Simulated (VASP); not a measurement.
# K in VASP: notebook

Runs on K. Level: PBE. Tasks: single point.

All numbers are computed with VASP 6.6.1; they aren't measurements. Logs are shortened: lines on timing, memory, paths and dates and some standing lists are left out, and cuts for length are marked.

### Step 1. The cell of the first run

The structure is monoclinic, space group C2/m (No. 12). Conventional cell: a = 8.256 Å, b = 4.531 Å, c = 11.918 Å, α = 90.00°, β = 103.35°, γ = 90.00°.

### Step 2. Single point, PBE (uniaxial strain along a: -4.0 %)

Contents of INCAR:

```
PREC = Accurate
ENCUT = 520
EDIFF = 1E-6
ISMEAR = 0
SIGMA = 0.1
LREAL = False
LASPH = True
NELM = 80
ALGO = Fast
ISIF = 2
LWAVE = False
LCHARG = False
GGA = PE
NBANDS = 50
```

Contents of KPOINTS:

```
Automatic mesh
0
Gamma
  9 9 1
```

Contents of POSCAR:

```
K
1.0
    4.5306567862      0.0000000000      0.0000000000
   -2.2653283931      4.1280213660      0.0000000000
    0.0000000000      0.0000000000     34.7880497340
K
9
Direct
    0.0000000000      0.0000000000      0.0000000000
    0.0000000000      0.0000000000      0.7777896043
    0.3333333333      0.6666666667      0.8888770624
    0.6666666667      0.3333333333      0.3333333333
    0.6666666667      0.3333333333      0.1111229376
    0.0000000000      0.0000000000      0.2222103957
    0.3333333333      0.6666666667      0.6666666667
    0.3333333333      0.6666666667      0.4444562709
    0.6666666667      0.3333333333      0.5555437291
```

Potentials or basis: VASP PAW PBE potentials, release 64 (K_sv).

Run with:

```
cat potpaw_PBE.64/K_sv/POTCAR > POTCAR
mpirun -np 1 vasp_std > vasp.out
```

OUTCAR:

```text
PREC = Accurate
   ENCUT = 520
   EDIFF = 1E-6
   ISMEAR = 0
   LREAL = False
   LASPH = True
   NELM = 80
   ISIF = 2
   GGA = PE

 ion  position               nearest neighbor table
   1  0.000  0.000  0.000-
   2  0.000  0.000  0.778-
   3  0.333  0.667  0.889-
   4  0.667  0.333  0.333-
   5  0.667  0.333  0.111-
   6  0.000  0.000  0.222-
   7  0.333  0.667  0.667-
   8  0.333  0.667  0.444-
   9  0.667  0.333  0.556-

  LATTYP: Found a base centered orthorhombic cell.
 ALAT       =     4.5306567862
 B/A-ratio  =     1.8222617871
 C/A-ratio  =     7.6783679223

  Lattice vectors:

 A1 = (   2.2653283931,  -4.1280213660,   0.0000000000)
 A2 = (   2.2653283931,   4.1280213660,   0.0000000000)
 A3 = (   0.0000000000,   0.0000000000,  34.7880497340)

Analysis of symmetry for initial positions (statically):
=====================================================================
 Subroutine PRICEL returns following result:

  LATTYP: Found a base centered monoclinic cell.
 ALAT       =     8.2560427324
 B/A-ratio  =     0.5487685726
 C/A-ratio  =     1.4435612245
 COS(beta)  =    -0.2309104228

  Lattice vectors:

 A1 = (   2.2653283931,  -4.1280213660,   0.0000000000)
 A2 = (  -2.2653283924,  -4.1280213664,  -0.0000000035)
 A3 = (  -0.0000000002,   2.7520142441, -11.5960165768)

   3 primitive cells build up your supercell.

 Routine SETGRP: Setting up the symmetry group for a
 base centered orthorhombic supercell.

 Subroutine GETGRP returns: Found  4 space group operations
 (whereof  4 operations were pure point group operations)
 out of a pool of  8 trial point group operations.

The static configuration has the point symmetry C_2h.

Analysis of symmetry for dynamics (positions and initial velocities):
=====================================================================
 Subroutine PRICEL returns following result:

  LATTYP: Found a base centered monoclinic cell.
 ALAT       =     8.2560427324
 B/A-ratio  =     0.5487685726
 C/A-ratio  =     1.4435612245
 COS(beta)  =    -0.2309104228

  Lattice vectors:

 A1 = (   2.2653283931,  -4.1280213660,   0.0000000000)
 A2 = (  -2.2653283924,  -4.1280213664,  -0.0000000035)
 A3 = (  -0.0000000002,   2.7520142441, -11.5960165768)

[... 112 lines left out ...]
   EDIFFG = 0.1E-04   stopping-criterion for IOM
   NSW    =      0    number of steps for IOM
   IBRION =     -1    ionic relax: 0-MD 1-quasi-New 2-CG
   NFREE  =      0    steps in history (QN), initial steepest desc. (CG)
   ISIF   =      2    stress and relaxation
   ISYM   =      2    0-nonsym 1-usesym 2-fastsym
   POTIM  = 0.5000    time-step for ionic-motion
   TEBEG  =    0.0;   TEEND  =   0.0 temperature during run
   PSTRESS=    0.0 pullay stress
   NELECT =      81.0000    total number of electrons
   NUPDOWN=      -1.0000    fix difference up-down
   EMIN   =  10.00;   EMAX   =-10.00  energy-range for DOS
   EFERMI =   0.00;   METHOD = LEGACY
   ISMEAR =     0;   SIGMA  =   0.10  broadening in eV -4-tet -1-fermi 0-gaus
   EFERMI_NEDOS =   21; number of points for ismear=-14 and -15
   IALGO  =     68    algorithm
   IMIX   =      4    mixing-type and parameters
     AMIX     =   0.40;   BMIX     =  1.00
     AMIX_MAG =   1.60;   BMIX_MAG =  1.00
  volume/ion in A,a.u.               =      72.29       487.85
  Fermi-wavevector in a.u.,A,eV,Ry     =   0.817445  1.544748  9.091645  0.668217
  Thomas-Fermi vector in A             =   1.927895
   LORBIT       =      0    0 simple, 1 ext, 2 COOP (PROOUT), +10 PAW based schemes
   GGA     = PE    functional components
   LHFCALC =     F    Hartree Fock is set to
   AEXX    =    0.0000 exact exchange contribution
   IVDW    =     0    specifies the selected vdW correction
   LEPSILON=     F    determine dielectric tensor
   LRPA    =     F    only Hartree local field effects (RPA)
 non-spin polarized calculation
 RMM-DIIS sequential band-by-band and
 Gauss-broadening in eV      SIGMA  =   0.10
  energy-cutoff  :      520.00
  volume of cell :      650.63
 maximum number of plane-waves:     17587
 NGX is ok and might be reduce to    36
   NGX = 17   NGY = 17   NGZ =129

 number of electron      81.0000011 magnetization

 Free energy of the ion-electron system (eV)
  ---------------------------------------------------
  ext. energy  EPLUGINS =         0.00000000
  ---------------------------------------------------
  free energy    TOTEN  =        -9.42430873 eV

  energy without entropy =       -9.39019787  energy(sigma->0) =       -9.40725330

 E-fermi :  -0.0763     XC(G=0):  -5.6921

 val. band max:       -0.0814567995   @ k =   0.0000   0.1111   0.0000
 cond. band min:      -0.0746709956   @ k =   0.0000   0.3333   0.0000
 fundamental gap:      0.0067858039
 Fermi energy:        -0.0763123628

 k-point     1 :       0.0000    0.0000    0.0000
  band No.  band energies     occupation
      1     -32.2004      2.00000
      2     -32.1999      2.00000
      3     -32.1999      2.00000
      4     -32.1988      2.00000
      5     -32.1988      2.00000
      6     -32.1977      2.00000
[... 1261 lines left out ...]
     49       1.1643      0.00000
     50       1.2230      0.00000

 [... further k-points ...]

------------------------ aborting loop because EDIFF is reached ----------------------------------------

  FORCE on cell =-STRESS in cart. coord.  units (eV):
  Direction    XX          YY          ZZ          XY          YZ          ZX
  --------------------------------------------------------------------------------------
  -------------------------------------------------------------------------------------
  Total        0.9957154     -0.1938317      0.1309012      0.0000000      0.0733840      0.0000000
  in kB        2.4519556     -0.4773117      0.3223452      0.0000000      0.1807086      0.0000000
  external PRESSURE =       0.7656630 kB  Pullay stress =       0.0000000 kB

 VOLUME and BASIS-vectors are now :
 -----------------------------------------------------------------------------
  energy-cutoff  :      520.00
  volume of cell :      650.63
      direct lattice vectors                 reciprocal lattice vectors
     4.530656786  0.000000000  0.000000000     0.220718551  0.121123404  0.000000000
    -2.265328393  4.128021366  0.000000000     0.000000000  0.242246808  0.000000000
     0.000000000  0.000000000 34.788049734     0.000000000  0.000000000  0.028745503

 POSITION                                       TOTAL-FORCE (eV/Angst)
 -----------------------------------------------------------------------------------
      0.00000      0.00000      0.00000         0.000000     -0.000000      0.000000
      0.00000      0.00000     27.05778         0.000000      0.012544     -0.000219
     -0.00000      2.75201     30.92230        -0.000000     -0.012544      0.000219
      2.26533      1.37601     11.59602        -0.000000     -0.000000      0.000000
      2.26533      1.37601      3.86575         0.000000      0.012544     -0.000219
      0.00000      0.00000      7.73027        -0.000000     -0.012544      0.000219
     -0.00000      2.75201     23.19203        -0.000000     -0.000000      0.000000
     -0.00000      2.75201     15.46177         0.000000      0.012544     -0.000219
      2.26533      1.37601     19.32628        -0.000000     -0.012544      0.000219
 -----------------------------------------------------------------------------------
    total drift:                                0.000000      0.000000      0.000000

  FREE ENERGIE OF THE ION-ELECTRON SYSTEM (eV)
  ---------------------------------------------------
  free  energy   TOTEN  =        -9.4243087254 eV

  energy  without entropy=       -9.3901978697  energy(sigma->0) =       -9.40725330
```

OSZICAR:

```text
N       E                     dE             d eps       ncg     rms          rms(c)
DAV:   1     0.641635905830E+03    0.64164E+03   -0.33528E+04  2652   0.129E+03
DAV:   2     0.435598577254E+02   -0.59808E+03   -0.58846E+03  2898   0.368E+02
DAV:   3    -0.582745645575E+01   -0.49387E+02   -0.48730E+02  3754   0.844E+01
DAV:   4    -0.920827491577E+01   -0.33808E+01   -0.33701E+01  3744   0.205E+01
DAV:   5    -0.941896928572E+01   -0.21069E+00   -0.21062E+00  4094   0.364E+00    0.606E+00
RMM:   6    -0.942000766975E+01   -0.10384E-02   -0.24368E-02  3091   0.677E-01    0.378E+00
RMM:   7    -0.942292421718E+01   -0.29165E-02   -0.32793E-02  3138   0.714E-01    0.189E-01
RMM:   8    -0.942383345782E+01   -0.90924E-03   -0.65544E-03  3526   0.306E-01    0.814E-02
RMM:   9    -0.942411572977E+01   -0.28227E-03   -0.15349E-03  4479   0.131E-01    0.544E-02
RMM:  10    -0.942423867611E+01   -0.12295E-03   -0.57388E-04  4632   0.712E-02    0.131E-02
RMM:  11    -0.942427531450E+01   -0.36638E-04   -0.35938E-04  4769   0.439E-02    0.547E-03
RMM:  12    -0.942428848324E+01   -0.13169E-04   -0.11981E-04  4333   0.290E-02    0.446E-03
RMM:  13    -0.942429769371E+01   -0.92105E-05   -0.88288E-05  4046   0.214E-02    0.560E-03
RMM:  14    -0.942430461811E+01   -0.69244E-05   -0.35747E-05  4063   0.164E-02    0.617E-03
RMM:  15    -0.942430722291E+01   -0.26048E-05   -0.26213E-05  3475   0.119E-02    0.292E-03
RMM:  16    -0.942430803431E+01   -0.81140E-06   -0.14133E-05  2870   0.886E-03    0.600E-04
RMM:  17    -0.942430872539E+01   -0.69108E-06   -0.85234E-06  2470   0.670E-03
   1 F= -.94243087E+01 E0= -.94072533E+01  d E =-.341109E-01
```

stdout:

```text
POSCAR found type information on POSCAR K
 POSCAR found :  1 types and       9 ions
 scaLAPACK will be used
 LDA part: xc-table for (Slater+PW92), standard interpolation
 POSCAR, INCAR and KPOINTS ok, starting setup
 FFT: planning ... GRIDC
 FFT: planning ... GRID_SOFT
 FFT: planning ... GRID
 WAVECAR not read
 entering main loop
```

It took 13 min on 1 thread of Intel Xeon 6975P-C (Granite Rapids), shared host; peak memory 1 GiB.

What came out:

- Free energy: -9.4243 eV
- Pressure: 0.1 GPa
- Largest force: 0.013 eV/Å

Forces in eV/Å, atoms in the order of the input:
```
K    0.000  0.000  0.000
K    0.000  0.013  0.000
K    0.000 -0.013  0.000
K    0.000  0.000  0.000
K    0.000  0.013  0.000
K    0.000 -0.013  0.000
K    0.000  0.000  0.000
K    0.000  0.013  0.000
K    0.000 -0.013  0.000
```

Levels at points of the mesh, in eV from the Fermi level:
```tsv
k point	band 39	band 40	band 41	band 42	band 43	band 44
(0.00, 0.00, 0.00)	-2.04	-1.63	-1.63	-0.96	-0.96	-0.12
```

Caveat: the cell differs from its parent crystal (uniaxial strain along a: -4.0 %).

(Continued in part 2 of 2.)
